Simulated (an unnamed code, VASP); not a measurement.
# Two plane-wave programs on CsH

```
CELL_PARAMETERS angstrom
0.00000 3.49978 3.49978
3.49978 0.00000 3.49978
3.49978 3.49978 0.00000
ATOMIC_POSITIONS crystal
Cs 0.00000 0.00000 0.00000
H 0.25000 0.25000 0.25000
```

Alike in both runs: functional PBE; k mesh 11 × 11 × 11; occupations fermi-dirac, width 0.05 eV; no spin polarisation.

The unnamed code relaxed the structure, and its values are those at the end. VASP's run is a single point on that final structure, the one shown.

|  | VASP | unnamed code |
| --- | --- | --- |
| version | VASP 6.6.1 | unnamed code |
| potentials or method | VASP PAW PBE potentials, release 64 (Cs_sv, H) | PAW with the unnamed code's default frozen-core files, scalar-relativistic |
| plane-wave cutoff (eV) | 520 | 420 |
| valence electrons in the cell | 10 | 10 |

```tsv
	VASP	unnamed code	unnamed code less VASP
gap on the k mesh at the Fermi level (eV)	2.89	2.89	+0.002
pressure (GPa)	0.0	0.0	+0.01
```

Neither program's run includes spin-orbit coupling.

Run times:

- unnamed code: 25 s of wall time on 1 thread (processor not recorded), started by `dft run input.yaml --threads 1 --pin off --max-ram 2048MiB --backend cpu --events-out ev --progress --plain --runs-dir out`.

Each run was timed once on a host shared with other jobs, which can slow it. The unnamed code's time covers its whole relaxation, of 11 steps. The unnamed code was a development build.
